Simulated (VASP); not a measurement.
# Cr (Pm-3m) in VASP: further runs, part 2 of 3

VASP 6.6.1.

### Step 4. Single point, revPBE, collinear spin, antiferromagnetic start (13.58 Å³/atom)

This run uses another cell than the first one, of 13.58 Å³/atom.

The input, INCAR:

```
PREC = Accurate ; ENCUT = 520
EDIFF = 1E-6 ; ISMEAR = -1
SIGMA = 0.05 ; LREAL = False
LASPH = True ; NELM = 150
ALGO = Normal ; ISIF = 2
LWAVE = False ; LCHARG = True
ISPIN = 2 ; MAGMOM = 1.93 -1.93
LORBIT = 11 ; LMAXMIX = 4
GGA = RE ; LELF = True
LVHAR = True ; NBANDS = 23
```

The input, KPOINTS:

```
Automatic mesh
0
Gamma
  13 13 13
```

The input, POSCAR:

```
Cr
1.0
    0.0000000000      2.3855337375      2.3855337375
    2.3855337375      0.0000000000      2.3855337375
    2.3855337375      2.3855337375      0.0000000000
Cr
2
Direct
    0.0000000000      0.0000000000      0.0000000000
    0.5000000000      0.5000000000      0.5000000000
```

Potentials or basis: VASP PAW PBE potentials, release 64 (Cr_pv).

On the command line:

```sh
cat potpaw_PBE.64/Cr_pv/POTCAR > POTCAR
mpirun -np 1 vasp_std > vasp.out
```

OUTCAR:

```text
PREC = Accurate
   ENCUT = 520
   EDIFF = 1E-6
   ISMEAR = -1
   LREAL = False
   LASPH = True
   NELM = 150
   ISIF = 2
   ISPIN = 2
   LORBIT = 11
   GGA = RE

 ion  position               nearest neighbor table
   1  0.000  0.000  0.000-   2 2.39   2 2.39   2 2.39   2 2.39   2 2.39   2 2.39
   2  0.500  0.500  0.500-   1 2.39   1 2.39   1 2.39   1 2.39   1 2.39   1 2.39

  LATTYP: Found a face centered cubic cell.
 ALAT       =     4.7710674750

  Lattice vectors:

 A1 = (   0.0000000000,   2.3855337375,   2.3855337375)
 A2 = (   2.3855337375,   0.0000000000,   2.3855337375)
 A3 = (   2.3855337375,   2.3855337375,   0.0000000000)

Analysis of symmetry for initial positions (statically):
=====================================================================
 Subroutine PRICEL returns following result:

  LATTYP: Found a simple cubic cell.
 ALAT       =     2.3855337375
[... 12 lines left out ...]
 Subroutine GETGRP returns: Found 48 space group operations
 (whereof 48 operations were pure point group operations)
 out of a pool of 48 trial point group operations.

The static configuration has the point symmetry O_h .

Analysis of symmetry for dynamics (positions and initial velocities):
=====================================================================
 Subroutine PRICEL returns following result:

  LATTYP: Found a simple cubic cell.
 ALAT       =     2.3855337375
[... 12 lines left out ...]
 Subroutine GETGRP returns: Found 48 space group operations
 (whereof 48 operations were pure point group operations)
 out of a pool of 48 trial point group operations.

The dynamic configuration has the point symmetry O_h .

Analysis of structural, dynamic, and magnetic symmetry:
=====================================================================
 Subroutine PRICEL returns following result:

  LATTYP: Found a simple cubic cell.
 ALAT       =     2.3855337375
[... 12 lines left out ...]
 Subroutine GETGRP returns: Found 48 space group operations
 (whereof 48 operations were pure point group operations)
 out of a pool of 48 trial point group operations.
[... 143 lines left out ...]
  ext. energy  EPLUGINS =         0.00000000
  ---------------------------------------------------
  free energy    TOTEN  =       -16.23882396 eV

  energy without entropy =      -16.21910787  energy(sigma->0) =      -16.22896592

 E-fermi :   8.9564     XC(G=0): -12.4964

 val. band max:        8.9213389273   @ k =   0.4615   0.3846   0.0000
 cond. band min:       8.9926826008   @ k =  -0.3846   0.4615   0.0769
 fundamental gap:      0.0713436735
 Fermi energy:         8.9563664608

 spin component 1

 k-point     1 :       0.0000    0.0000    0.0000
  band No.  band energies     occupation
      1     -34.5861      1.00000
      2     -34.5861      1.00000
      3     -34.5861      1.00000
      4     -32.6494      1.00000
      5     -32.6494      1.00000
      6     -32.6494      1.00000
[... 613 lines left out ...]
     22      19.9020      0.00000
     23      22.5832      0.00000

 [... further k-points ...]

 spin component 2

 k-point     1 :       0.0000    0.0000    0.0000
  band No.  band energies     occupation
      1     -34.5861      1.00000
      2     -34.5861      1.00000
      3     -34.5861      1.00000
      4     -32.6494      1.00000
      5     -32.6494      1.00000
      6     -32.6494      1.00000
[... 613 lines left out ...]
     22      19.9020      0.00000
     23      22.5832      0.00000

 [... further k-points ...]

------------------------ aborting loop because EDIFF is reached ----------------------------------------

  FORCE on cell =-STRESS in cart. coord.  units (eV):
  Direction    XX          YY          ZZ          XY          YZ          ZX
  --------------------------------------------------------------------------------------
  -------------------------------------------------------------------------------------
  Total        0.4960749      0.4960749      0.4960749      0.0000000      0.0000000     -0.0000000
  in kB       29.2732663     29.2732663     29.2732663      0.0000000      0.0000000     -0.0000000
  external PRESSURE =      29.2732663 kB  Pullay stress =       0.0000000 kB

 VOLUME and BASIS-vectors are now :
 -----------------------------------------------------------------------------
  energy-cutoff  :      520.00
  volume of cell :       27.15
      direct lattice vectors                 reciprocal lattice vectors
     0.000000000  2.385533737  2.385533737    -0.209596700  0.209596700  0.209596700
     2.385533737  0.000000000  2.385533737     0.209596700 -0.209596700  0.209596700
     2.385533737  2.385533737  0.000000000     0.209596700  0.209596700 -0.209596700

 POSITION                                       TOTAL-FORCE (eV/Angst)
 -----------------------------------------------------------------------------------
      0.00000      0.00000      0.00000         0.000000     -0.000000      0.000000
      2.38553      2.38553      2.38553        -0.000000      0.000000     -0.000000
 -----------------------------------------------------------------------------------
    total drift:                                0.000000      0.000000      0.000000

  FREE ENERGIE OF THE ION-ELECTRON SYSTEM (eV)
  ---------------------------------------------------
  free  energy   TOTEN  =       -16.2388239570 eV

  energy  without entropy=      -16.2191078744  energy(sigma->0) =      -16.22896592

 total charge

# of ion       s       p       d       tot
------------------------------------------
    1        0.436   6.251   4.305  10.991
    2        0.436   6.251   4.305  10.991
--------------------------------------------------
tot          0.872  12.501   8.609  21.982

 magnetization (x)

# of ion       s       p       d       tot
------------------------------------------
    1        0.030  -0.015   1.790   1.804
    2       -0.030   0.015  -1.790  -1.804
--------------------------------------------------
tot          0.000   0.000  -0.000  -0.000
```

OSZICAR:

```text
N       E                     dE             d eps       ncg     rms          rms(c)
DAV:   1     0.250508638012E+03    0.25051E+03   -0.13331E+04  7728   0.124E+03
DAV:   2    -0.984151583558E+01   -0.26035E+03   -0.25080E+03  7917   0.375E+02
DAV:   3    -0.178938930736E+02   -0.80524E+01   -0.79860E+01  9394   0.791E+01
DAV:   4    -0.179697773907E+02   -0.75884E-01   -0.75806E-01  8997   0.760E+00
DAV:   5    -0.179709313634E+02   -0.11540E-02   -0.11539E-02  8057   0.906E-01    0.144E+01
DAV:   6    -0.161596309219E+02    0.18113E+01   -0.67860E+00  8211   0.286E+01    0.515E+00
DAV:   7    -0.162123788105E+02   -0.52748E-01   -0.27045E-01  8169   0.562E+00    0.284E+00
DAV:   8    -0.162225405541E+02   -0.10162E-01   -0.24745E-02  8764   0.106E+00    0.957E-01
DAV:   9    -0.162294749996E+02   -0.69344E-02   -0.82428E-02  8992   0.134E+00    0.631E-01
DAV:  10    -0.162318073061E+02   -0.23323E-02   -0.55380E-03  8155   0.424E-01    0.487E-01
DAV:  11    -0.162374651988E+02   -0.56579E-02   -0.75112E-02  8818   0.129E+00    0.394E-01
DAV:  12    -0.162387474673E+02   -0.12823E-02   -0.20610E-02  8540   0.718E-01    0.193E-01
DAV:  13    -0.162387788484E+02   -0.31381E-04   -0.31264E-03  8498   0.281E-01    0.897E-02
DAV:  14    -0.162387794855E+02   -0.63712E-06   -0.29945E-03  8288   0.303E-01    0.389E-02
DAV:  15    -0.162388207182E+02   -0.41233E-04   -0.40311E-04  8106   0.124E-01    0.133E-02
DAV:  16    -0.162388236485E+02   -0.29304E-05   -0.75355E-05  8470   0.478E-02    0.465E-03
DAV:  17    -0.162388239570E+02   -0.30847E-06   -0.51157E-06  7362   0.176E-02
   1 F= -.16238824E+02 E0= -.16228966E+02  d E =-.197161E-01  mag=     0.0000
```

stdout:

```text
POSCAR found type information on POSCAR Cr
 POSCAR found :  1 types and       2 ions
 scaLAPACK will be used
 -----------------------------------------------------------------------------
|                                                                             |
|                                                                             |
|     You enforced a specific xc type in the INCAR file but a different       |
|     I HOPE YOU KNOW WHAT YOU ARE DOING!                                     |
|                                                                             |
 -----------------------------------------------------------------------------

 LDA part: xc-table for (Slater+PW92), standard interpolation
 POSCAR, INCAR and KPOINTS ok, starting setup
 FFT: planning ... GRIDC
 FFT: planning ... GRID_SOFT
 FFT: planning ... GRID
 WAVECAR not read
 entering main loop
```

Run time: 1.8 min. Hardware: 1 thread of Intel Xeon Platinum 8488C (Sapphire Rapids), shared host; peak memory 0.21 GiB.

What came out:

* Free energy: -16.2388 eV
* Pressure: 2.9 GPa
* Band gap on the k mesh: zero (filled and empty bands overlap)
* Net moment: 0.00 μB per cell
* Site moments: Cr +1.80, -1.80 μB
* Valence electrons inside the program's atomic spheres: Cr 10.99

Caveat: an empty level that is flat over the whole mesh can mark a ghost state of the potentials, or a narrow d or f band; the antiferromagnetic order is the one typed at the start, and another may lie lower; the PAW data sets were made with another functional, which shifts forces and pressure a little.

(Part 2 of 3 ends here.)

The gap in the log of VASP goes by the Fermi energy; the results here count the filled bands.